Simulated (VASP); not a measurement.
Input of a VASP 6.6.1 run:

Contents of INCAR:

```
SYSTEM = Be3Br
ALGO = Normal
EDIFF = 1E-6
ENCUT = 520
GGA = PE
ISIF = 2
ISMEAR = 0
LASPH = .TRUE.
LCHARG = .FALSE.
LREAL = .FALSE.
LWAVE = .FALSE.
NBANDS = 14
NELM = 80
PREC = Accurate
SIGMA = 0.1
```

KPOINTS

```
k-points
0
G
  14 14 10
  0 0 0
```

File POSCAR:

```
Be3Br
1.0
    3.2598561409     -1.8545265832      0.0024093169
    3.2598561409      1.8545265832      0.0024093169
   -2.2016579352      0.0000000000      5.1205936419
Be Br
3 1
Direct
    0.9579984570      0.9579984570      0.0972644571
    0.3149246577      0.3149246577      0.1660571049
    0.6021175892      0.6021175892      0.0249998589
    0.5308146307      0.5308146307      0.5961628651
```

Potentials or basis: VASP PAW PBE potentials, release 64 (Be, Br).

Launch:

```console
$ cat potpaw_PBE.64/Be/POTCAR potpaw_PBE.64/Br/POTCAR > POTCAR
$ mpirun -np 1 vasp_std > vasp.out
```

Question: Estimate the band gap on the k mesh.

Answer: Zero (an odd number of electrons rules out a gap without spin polarisation).

Question: Predict the pressure.

Answer: 0.1 GPa.

Forces in eV/Å, atoms in the order of the input:
```
Be  -0.001  0.000  0.002
Be   0.000  0.000 -0.001
Be  -0.001  0.000 -0.002
Br   0.002  0.000  0.000
```

Cost: the PBE single point behind this (4 atoms in its input) needed 5.3 min on one MPI rank of Intel Xeon Platinum 8259CL (Skylake/Cascade Lake). The host was shared with other jobs.
